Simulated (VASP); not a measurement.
# Tm3BF (P1) in VASP: relaxation of cell and atoms with PBE

Aim: the relaxation of cell and atoms of Tm3BF with PBE.

Program: VASP 6.6.1. These are calculated values, not measurements. Logs are shortened: lines on timing, memory, paths and dates and some standing lists are left out, and cuts for length are marked.

### Step 1. The cell of the first run

The typed cell holds 10 atoms: a = 4.946 Å, b = 4.932 Å, c = 9.885 Å, α = 92.27°, β = 88.86°, γ = 89.35°.

### Step 2. Relaxation of cell and atoms, PBE

INCAR

```
ALGO = Normal
EDIFF = 1E-7
EDIFFG = -0.025
ENCUT = 600
GGA = PE
GGA_COMPAT = False
IBRION = 2
ISIF = 3
ISMEAR = 0
LASPH = True
LCHARG = False
LMAXMIX = 6
LREAL = False
LWAVE = False
NELM = 200
NELMIN = 4
NSW = 80
PREC = Accurate
SIGMA = 0.2
```

KPOINTS

```
k-points
0
Gamma
  4 4 2
```

POSCAR

```
Tm3BF
1.0
   -4.9455384696     -0.0493177686     -0.0281460882
   -0.0288290164      0.0990918386     -4.9312404957
   -0.0986355372     -9.8824109145      0.1934889207
Tm B F
6 2 2
Direct
    0.4962822616      0.0047302555      1.0023436261
    0.4914566412      0.0046030138      0.5048408581
    0.4896479362      0.4949352617      0.7524398799
    0.5166489387      0.4854453539      0.2515172322
    0.9943542733     -0.0062801234      0.7498300268
    1.0113137119     -0.0093383348      0.2466792839
    0.4902049346      0.0080930771      0.7466086908
    0.4942447156      0.0118862455      0.2456099134
    0.0094338342     -0.0026274560      0.4949014673
    0.0064127526      0.0085527068      0.0052290216
```

Potentials or basis: VASP PAW PBE potentials, release 64 (Tm_3, B, F), 4f in core.

On the command line:

```console
> cat potpaw_PBE.64/Tm_3/POTCAR potpaw_PBE.64/B/POTCAR potpaw_PBE.64/F/POTCAR > POTCAR
> mpirun -np 1 vasp_std > vasp.out
```

OUTCAR:

```text
EDIFF = 1E-7
   EDIFFG = -0.025
   ENCUT = 600
   GGA = PE
   IBRION = 2
   ISIF = 3
   ISMEAR = 0
   LASPH = True
   LREAL = False
   NELM = 200
   NELMIN = 4
   NSW = 80
   PREC = Accurate

 ion  position               nearest neighbor table
   1  0.496  0.005  0.002-   8 2.40  10 2.42  10 2.52   7 2.53   4 3.35   6 3.37   3 3.46   5 3.47
                             3 3.52   6 3.55   5 3.55   4 3.62
   2  0.491  0.005  0.505-   9 2.39   7 2.39   9 2.56   8 2.56   3 3.37   5 3.42   5 3.51   4 3.51
                             4 3.52   6 3.52   3 3.58   6 3.58
   3  0.490  0.495  0.752-   7 2.40   7 2.53   2 3.37   5 3.45   1 3.46   5 3.49   5 3.50   1 3.52
                             5 3.53   2 3.58
   4  0.517  0.485  0.252-   8 2.34   8 2.60   1 3.35   6 3.43   2 3.51   6 3.51   6 3.51   6 3.51
                             2 3.52   1 3.62
   5  0.994  0.994  0.750-   7 2.45   7 2.49   9 2.52  10 2.52   2 3.42   3 3.45   1 3.47   3 3.49
                             3 3.50   2 3.51   3 3.53   1 3.55
   6  0.011  0.991  0.247-   8 2.39  10 2.39   9 2.45   8 2.56   1 3.37   4 3.43   4 3.51   4 3.51
                             4 3.51   2 3.52   1 3.55   2 3.58
   7  0.490  0.008  0.747-   2 2.39   3 2.40   5 2.45   5 2.49   1 2.53   3 2.53
   8  0.494  0.012  0.246-   4 2.34   6 2.39   1 2.40   6 2.56   2 2.56   4 2.60
   9  0.009  0.997  0.495-   2 2.39   6 2.45   5 2.52   2 2.56
  10  0.006  0.009  0.005-   6 2.39   1 2.42   1 2.52   5 2.52

  LATTYP: Found a triclinic cell.
 ALAT       =    10.8708725197
 B/A-ratio  =     0.4537188942
 C/A-ratio  =     0.4549648103
 COS(alpha) =     0.0113337908
 COS(beta)  =     0.0231786760
 COS(gamma) =     0.4177134369

  Lattice vectors:

 A1 = (   0.1274645536,   9.7833190759,   4.7377515750)
 A2 = (   0.0288290164,  -0.0990918386,   4.9312404957)
 A3 = (   4.9455384696,   0.0493177686,   0.0281460882)

Analysis of symmetry for initial positions (statically):
=====================================================================
 Subroutine PRICEL returns:
 Original cell was already a primitive cell.

 Routine SETGRP: Setting up the symmetry group for a
 triclinic supercell.

 Subroutine GETGRP returns: Found  1 space group operations
 (whereof  1 operations were pure point group operations)
 out of a pool of  2 trial point group operations.

The static configuration has the point symmetry C_1 .

Analysis of symmetry for dynamics (positions and initial velocities):
=====================================================================
 Subroutine PRICEL returns:
 Original cell was already a primitive cell.

 Routine SETGRP: Setting up the symmetry group for a
 triclinic supercell.

 Subroutine GETGRP returns: Found  1 space group operations
 (whereof  1 operations were pure point group operations)
 out of a pool of  2 trial point group operations.

The dynamic configuration has the point symmetry C_1 .

 Subroutine INISYM returns: Found  1 space group operations
 (whereof  1 operations are pure point group operations),
 and found     1 'primitive' translations

----------------------------------------------------------------------------------------

                                     Primitive cell

  volume of cell :     240.8813

  direct lattice vectors                    reciprocal lattice vectors
    -4.945538470 -0.049317769 -0.028146088    -0.202229780  0.002042390  0.001223317
    -0.028829016  0.099091839 -4.931240496     0.001194338 -0.003984050 -0.202875771
    -0.098635537 -9.882410914  0.193488921     0.001021195 -0.101240023 -0.002040359

  length of vectors
     4.945864454  4.932320258  9.884797035     0.202243793  0.202918401  0.101265731

  position of ions in fractional coordinates (direct lattice)
     0.496282262  0.004730256  0.002343626
     0.491456641  0.004603014  0.504840858
     0.489647936  0.494935262  0.752439880
     0.516648939  0.485445354  0.251517232
     0.994354273  0.993719877  0.749830027
     0.011313712  0.990661665  0.246679284
     0.490204935  0.008093077  0.746608691
     0.494244716  0.011886246  0.245609913
     0.009433834  0.997372544  0.494901467
     0.006412753  0.008552707  0.005229022

  ion indices of the primitive-cell ions
   primitive index   ion index
                 1           1
                 2           2
                 3           3
                 4           4
                 5           5
                 6           6
                 7           7
                 8           8
                 9           9
                10          10

----------------------------------------------------------------------------------------

 KPOINTS: k-points

Automatic generation of k-mesh.
 Grid dimensions read from file:
 generate k-points for:    4    4    2

 Generating k-lattice:

  Cartesian coordinates                     Fractional coordinates (reciprocal lattice)
    -0.050557445  0.000510598  0.000305829     0.250000000  0.000000000  0.000000000
     0.000298584 -0.000996012 -0.050718943     0.000000000  0.250000000  0.000000000
     0.000510598 -0.050620012 -0.001020179    -0.000000000  0.000000000  0.500000000

  Length of vectors
     0.050560948  0.050729600  0.050632865

  Shift w.r.t. Gamma in fractional coordinates (k-lattice)
     0.000000000  0.000000000  0.000000000

 Subroutine IBZKPT returns following result:
 ===========================================

 Found     20 irreducible k-points:

 Following reciprocal coordinates:
            Coordinates               Weight
  0.000000  0.000000  0.000000      1.000000
  0.250000  0.000000 -0.000000      2.000000
  0.500000  0.000000 -0.000000      1.000000
 -0.000000  0.250000  0.000000      2.000000
  0.250000  0.250000  0.000000      2.000000
  0.500000  0.250000  0.000000      2.000000
[... 12 lines left out ...]
  0.250000  0.500000  0.500000      2.000000
  0.500000  0.500000  0.500000      1.000000
   k-points           NKPTS =     20   k-points in BZ     NKDIM =     20   number of bands    NBANDS=     44
   number of dos      NEDOS =    301   number of ions     NIONS =     10
   total plane-waves  NPLWV = 128000
   dimension x,y,z NGX =    40 NGY =   40 NGZ =   80
   dimension x,y,z NGXF=    80 NGYF=   80 NGZF=  160
   ions per type =               6   2   2
   NGX,Y,Z   is equivalent  to a cutoff of  13.45, 13.48, 13.45 a.u.
   NGXF,Y,Z  is equivalent  to a cutoff of  26.89, 26.96, 26.91 a.u.
 SYSTEM =  unknown system
   PREC   = accura    normal or accurate (medium, high low for compatibility)
   ISTART =      0    job   : 0-new  1-cont  2-samecut
   ICHARG =      2    charge: 1-file 2-atom 10-const
   ISPIN  =      1    spin polarized calculation?
   LNONCOLLINEAR =      F non collinear calculations
   LSORBIT =      F    spin-orbit coupling
   LASPH  =      T    aspherical Exc in radial PAW
   ENCUT  =  600.0 eV  44.10 Ry    6.64 a.u.   9.88  9.85 19.74*2*pi/ulx,y,z
   NELM   =    200;   NELMIN=  4; NELMDL= -5     # of ELM steps
   EDIFF  = 0.1E-06   stopping-criterion for ELM
   LREAL  =      F    real-space projection
   EDIFFG = -.3E-01   stopping-criterion for IOM
   NSW    =     80    number of steps for IOM
   IBRION =      2    ionic relax: 0-MD 1-quasi-New 2-CG
   NFREE  =      1    steps in history (QN), initial steepest desc. (CG)
   ISIF   =      3    stress and relaxation
   ISYM   =      2    0-nonsym 1-usesym 2-fastsym
   POTIM  = 0.5000    time-step for ionic-motion
   TEBEG  =    0.0;   TEEND  =   0.0 temperature during run
   PSTRESS=    0.0 pullay stress
   NELECT =      74.0000    total number of electrons
   NUPDOWN=      -1.0000    fix difference up-down
   EMIN   =  10.00;   EMAX   =-10.00  energy-range for DOS
   EFERMI =   0.00;   METHOD = LEGACY
   ISMEAR =     0;   SIGMA  =   0.20  broadening in eV -4-tet -1-fermi 0-gaus
   EFERMI_NEDOS =   21; number of points for ismear=-14 and -15
   IALGO  =     38    algorithm
   IMIX   =      4    mixing-type and parameters
     AMIX     =   0.40;   BMIX     =  1.00
     AMIX_MAG =   1.60;   BMIX_MAG =  1.00
  volume/ion in A,a.u.               =      24.09       162.55
  Fermi-wavevector in a.u.,A,eV,Ry     =   1.104632  2.087452 16.601997  1.220212
  Thomas-Fermi vector in A             =   2.241108
   LORBIT       =      0    0 simple, 1 ext, 2 COOP (PROOUT), +10 PAW based schemes
   GGA     = PE    functional components
   LHFCALC =     F    Hartree Fock is set to
   AEXX    =    0.0000 exact exchange contribution
   IVDW    =     0    specifies the selected vdW correction
   LEPSILON=     F    determine dielectric tensor
   LRPA    =     F    only Hartree local field effects (RPA)
 conjugate gradient relaxation of ions
 non-spin polarized calculation
 Gauss-broadening in eV      SIGMA  =   0.20
  energy-cutoff  :      600.00
  volume of cell :      240.88
 maximum number of plane-waves:      8072
   NGX = 19   NGY = 19   NGZ = 39

--------------------------------------- Ionic step        1  -------------------------------------------

 number of electron      73.9999998 magnetization

 Free energy of the ion-electron system (eV)
  ---------------------------------------------------
  ext. energy  EPLUGINS =         0.00000000
  ---------------------------------------------------
  free energy    TOTEN  =       -52.07822067 eV

  energy without entropy =      -51.91794218  energy(sigma->0) =      -51.99808143

------------------------ aborting loop because EDIFF is reached ----------------------------------------

  FORCE on cell =-STRESS in cart. coord.  units (eV):
  Direction    XX          YY          ZZ          XY          YZ          ZX
  --------------------------------------------------------------------------------------
  -------------------------------------------------------------------------------------
  Total        0.0001862      0.6741897      5.0952627     -1.1879597      1.7379283     -0.2925458
  in kB        0.0012386      4.4842478     33.8901961     -7.9014939     11.5595080     -1.9458145
  external PRESSURE =      12.7918942 kB  Pullay stress =       0.0000000 kB
[... 113 lines left out ...]
  FREE ENERGIE OF THE ION-ELECTRON SYSTEM (eV)
  ---------------------------------------------------
  free  energy   TOTEN  =       -52.2797325053 eV

  energy  without entropy=      -52.1134568156  energy(sigma->0) =      -52.19659466

[... ionic steps 4 to 12 ...]

--------------------------------------- Ionic step       13  -------------------------------------------

 number of electron      74.0000008 magnetization

------------------------ aborting loop because EDIFF is reached ----------------------------------------

  FORCE on cell =-STRESS in cart. coord.  units (eV):
  Direction    XX          YY          ZZ          XY          YZ          ZX
  --------------------------------------------------------------------------------------
  -------------------------------------------------------------------------------------
  Total       -0.3237263     -0.2897241     -0.0866548      0.0120607      0.0786429     -0.0211559
  in kB       -2.1073183     -1.8859782     -0.5640852      0.0785102      0.5119315     -0.1377155
  external PRESSURE =      -1.5191272 kB  Pullay stress =       0.0000000 kB
[... 73 lines left out ...]
  energy  without entropy=      -52.1640331735  energy(sigma->0) =      -52.24567735

--------------------------------------- Ionic step       15  -------------------------------------------

 number of electron      74.0000008 magnetization

 Free energy of the ion-electron system (eV)
  ---------------------------------------------------
  ext. energy  EPLUGINS =         0.00000000
  ---------------------------------------------------
  free energy    TOTEN  =       -52.32795242 eV

  energy without entropy =      -52.16498940  energy(sigma->0) =      -52.24647091

 E-fermi :   2.3773     XC(G=0):  -9.1907

 val. band max:        2.3706113176   @ k =   0.5000   0.0000  -0.0000
 cond. band min:       2.3898161588   @ k =  -0.0000   0.2500   0.5000
 fundamental gap:      0.0192048412
 Fermi energy:         2.3773385893

 k-point     1 :       0.0000    0.0000    0.0000
  band No.  band energies     occupation
      1     -24.0466      2.00000
      2     -23.4668      2.00000
      3     -23.4573      2.00000
      4     -23.3902      2.00000
      5     -23.3826      2.00000
      6     -23.3201      2.00000
[... 966 lines left out ...]
  FREE ENERGIE OF THE ION-ELECTRON SYSTEM (eV)
  ---------------------------------------------------
  free  energy   TOTEN  =       -52.3279524224 eV

  energy  without entropy=      -52.1649893999  energy(sigma->0) =      -52.24647091

 reached required accuracy - stopping structural energy minimisation
```

Run time: 34 min. Hardware: 1 thread of AMD EPYC 9R45 (Zen 5), shared host; peak memory 0.5 GiB.

What came out:

```
Free energy                           : -52.3280 eV
Relaxed volume                        : 24.55 Å³/atom
Relaxed cell                          : a = 4.929 Å, b = 5.053 Å, c = 9.859 Å, α = 90.03°, β = 90.03°, γ = 89.98°
Space group after relaxing (to 0.1 Å) : P4/mmm (No. 123)
Energy gained by relaxing             : 25.0 meV/atom
Ionic steps                           : 15
Pressure after relaxing               : 0.0 GPa
Largest force after relaxing          : 0.020 eV/Å
Band gap on the k mesh                : zero (bands 37 and 38 overlap by 0.96 eV)
```

Forces in eV/Å, atoms in the order of the input:
```
Tm  -0.010  0.000  0.012
Tm  -0.009  0.008  0.002
Tm   0.000 -0.008  0.000
Tm   0.009 -0.006  0.004
Tm  -0.013 -0.002  0.007
Tm   0.004  0.002  0.001
B    0.003 -0.006 -0.005
B   -0.002 -0.002 -0.013
F    0.011  0.016 -0.005
F    0.007 -0.002 -0.003
```

Step by step:
```csv
step,energy change (eV),largest force (eV/Å),pressure (GPa),volume (Å³)
1,0.0000,0.9393,1.28,240.88
2,-0.1913,0.3681,-0.43,247.58
3,-0.2015,0.2406,-0.88,249.70
4,-0.2276,0.1539,0.12,245.47
5,-0.2280,0.1513,0.24,244.94
6,-0.2374,0.1127,0.11,245.26
7,-0.2395,0.0854,0.01,245.50
8,-0.2431,0.0610,-0.02,245.65
9,-0.2451,0.0871,-0.05,245.87
10,-0.2473,0.0498,0.03,245.51
11,-0.2482,0.0660,0.16,244.90
12,-0.2483,0.0605,0.12,245.07
13,-0.2490,0.0329,-0.15,246.13
14,-0.2491,0.0396,-0.08,245.85
15,-0.2497,0.0205,-0.01,245.54
```

Final structure:
```
Tm B F
1.0
    -4.92927    0.00100   -0.00102
    -0.00061    0.00062   -5.05257
     0.00273   -9.85869    0.00386
Tm B F
6 2 2
Direct
  0.49709 0.00100 0.99992
  0.49712 0.99992 0.50004
  0.50016 0.50030 0.74976
  0.50142 0.49987 0.24988
  0.99901 0.00056 0.74981
  0.99981 0.99961 0.24989
  0.49989 0.99994 0.74993
  0.50051 0.99915 0.24998
  0.00274 0.99952 0.50082
  0.00226 0.00013 0.99997
```

Levels at points of the mesh, in eV from the Fermi level:
```tsv
k point	band 35	band 36	band 37	band 38	band 39	band 40
(0.00, 0.00, 0.00)	-0.35	-0.33	-0.21	-0.21	0.18	0.27
(0.50, 0.00, 0.00)	-0.62	-0.35	-0.01	-0.01	0.18	0.27
(0.00, 0.50, 0.00)	-0.35	-0.05	-0.01	0.06	0.48	0.48
(0.50, 0.50, 0.00)	-0.15	-0.01	0.06	0.81	1.07	1.07
(0.00, 0.00, 0.50)	-0.50	-0.50	-0.08	-0.08	-0.04	-0.04
(0.50, 0.00, 0.50)	-0.85	-0.85	-0.35	-0.35	0.84	0.85
(0.00, 0.50, 0.50)	-0.48	-0.48	0.49	0.49	0.61	0.61
(0.50, 0.50, 0.50)	-0.06	-0.06	0.31	0.31	0.96	0.96
```

Caveat: spin-orbit coupling is left out, which moves the levels of the heavy elements; the 4f electrons are frozen in the core, so they carry no moment and show no levels; the run has no spin polarisation.
